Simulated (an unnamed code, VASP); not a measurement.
# Al3Cu: VASP beside the unnamed code

```
CELL_PARAMETERS angstrom
2.78597 0.00000 0.00000
0.00000 2.78597 0.00000
0.00000 0.00000 7.56978
ATOMIC_POSITIONS crystal
Al 0.00000 0.00000 0.50000
Al 0.50000 0.50000 0.22139
Al 0.50000 0.50000 0.77861
Cu 0.00000 0.00000 0.00000
```

Alike in both runs: functional PBEsol; k mesh 16 × 16 × 6; occupations fermi-dirac, width 0.15 eV; no spin polarisation.

The unnamed code relaxed the structure, and its values are those at the end. VASP's run is a single point on that final structure, the one shown.

|  | VASP | unnamed code |
| --- | --- | --- |
| version | VASP 6.6.1 | unnamed code |
| potentials or method | VASP PAW PBE potentials, release 64 (Al, Cu) | scalar-relativistic, plane waves, PAW |
| plane-wave cutoff (eV) | 520 | 420 |
| valence electrons in the cell | 20 | 28 |

VASP gave:

```
gap on the k mesh at the Fermi level (eV) : none
pressure (GPa)                            : 0.2
rms of the force components (eV/Å)        : 0.009
```

Q: What did the unnamed code give for the same quantities?

A: gap on the k mesh at the Fermi level (eV): none; pressure (GPa): 0.0; rms of the force components (eV/Å): 0.000.

VASP's potentials were made for PBE, not for PBEsol. A gap of «none» marks a metal or a gap that the smearing closes. VASP's potentials hold 20 valence electrons a cell and the unnamed code's 28, so a difference there can come from the potentials and not from the codes.

Cost of the runs:

- unnamed code: 51 s of wall time on 1 thread of an Arm Neoverse V2, started by `dft run input.yaml --threads 1 --pin off --max-ram 3072MiB --backend cpu --events-out ev --progress --plain --runs-dir out`.

Each time is that of a single run on a shared host, so it is rough. The unnamed code's time covers its whole relaxation, of 5 steps. The unnamed code was a development build. These times show the scale of the cost.
